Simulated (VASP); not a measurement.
Wanted: the native input for a VASP 6.6.1 run.

| Quantity | Value |
| --- | --- |
| Task | single point |
| Functional | PBEsol |
| Potentials or basis | VASP PAW PBE potentials, release 64 (Ta_pv, N) |
| Cutoff | 520 eV |
| k mesh | 12 × 12 × 12 |
| Occupations | gaussian, width 0.1 eV |
| Spin | no spin polarisation |
| Dipole correction | no |
| Further INCAR settings | ALGO = Normal; EDIFF = 1e-06; NBANDS = 33 |

The structure of TaN lies in POSCAR:

```
TaN
1.0
    5.1669953948      0.0000000000      0.0000000000
   -2.5834976974      4.4747492731      0.0000000000
    0.0000000000      0.0000000000      2.9249572503
Ta N
3 3
Direct
    0.3333333390      0.6666666609      0.5000000000
    0.6666666609      0.3333333390      0.5000000000
   -0.0000000004     -0.0000000004      0.0000000000
    0.3937963051     -0.0000000028      0.0000000000
    0.6062036982      0.6062036982      0.0000000000
   -0.0000000028      0.3937963051      0.0000000000
```

This cell differs from its parent crystal: uniaxial strain along c: +1.0 %, then relaxed in part.

The input as run:

INCAR

```
PREC = Accurate
ENCUT = 520
EDIFF = 1E-6
ISMEAR = 0
SIGMA = 0.1
LREAL = False
LASPH = True
NELM = 60
ALGO = Normal
ISIF = 2
LWAVE = False
LCHARG = False
GGA = PS
NBANDS = 33
```

KPOINTS

```
regular mesh
0
Gamma
  12 12 12
```

Potentials or basis: VASP PAW PBE potentials, release 64 (Ta_pv, N).

Command:

```bash
$ cat potpaw_PBE.64/Ta_pv/POTCAR potpaw_PBE.64/N/POTCAR > POTCAR
$ mpirun -np 1 vasp_std > vasp.out
```

It gave:

| Quantity | Value |
| --- | --- |
| Pressure | -1.1 GPa |
| Largest force | 0.011 eV/Å |
| Band gap on the k mesh | zero (bands 24 and 25 overlap by 3.13 eV) |

Caveat: the cell differs from its parent crystal (uniaxial strain along c: +1.0 %, then relaxed in part); the stress differs along the axes, from -5 to 1 GPa; the PAW data sets were made with another functional, which shifts forces and pressure a little; spin-orbit coupling is left out, which moves the levels of the heavy elements.

Wall time 97 s on 1 thread of Intel(R) Xeon(R) 6975P-C (Granite Rapids) (shared host), peak memory 0.36 GiB.
